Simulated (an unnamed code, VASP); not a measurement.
H2S: VASP beside the unnamed code

```
CELL_PARAMETERS angstrom
12.32557 0.00000 0.00000
0.00000 12.82557 0.00000
0.00000 0.00000 13.32557
ATOMIC_POSITIONS crystal
S 0.52947 0.51106 0.45948
H 0.51624 0.43129 0.52448
H 0.46635 0.57430 0.51581
```

Alike in both runs: task single point; functional PBE; dispersion D4; k mesh 1 × 1 × 1; occupations gaussian, width 0.005 eV; no spin polarisation.

|  | VASP | unnamed code |
| --- | --- | --- |
| version | VASP 6.6.1 | unnamed code |
| potentials or method | VASP PAW PBE potentials, release 64 (S, H_h) | scalar-relativistic, plane waves, PAW |
| plane-wave cutoff (eV) | 1000 | 420 |
| valence electrons in the cell | 8 | 8 |

VASP gave:

- rms of the force components (eV/Å): 0.043

Question: Which values does the unnamed code return?

Answer: rms of the force components (eV/Å): 0.016.

Atom by atom the forces differ by 0.055 eV/Å (rms over components).

Cost of the runs:

- unnamed code: 3.5 s of wall time on 1 NVIDIA H100 GPU, with 2 threads of an AMD EPYC 7R13 (Zen 3).

Each time is that of a single run on a shared host, so it is rough. A time includes anything else that the run computed. The unnamed code was a development build.
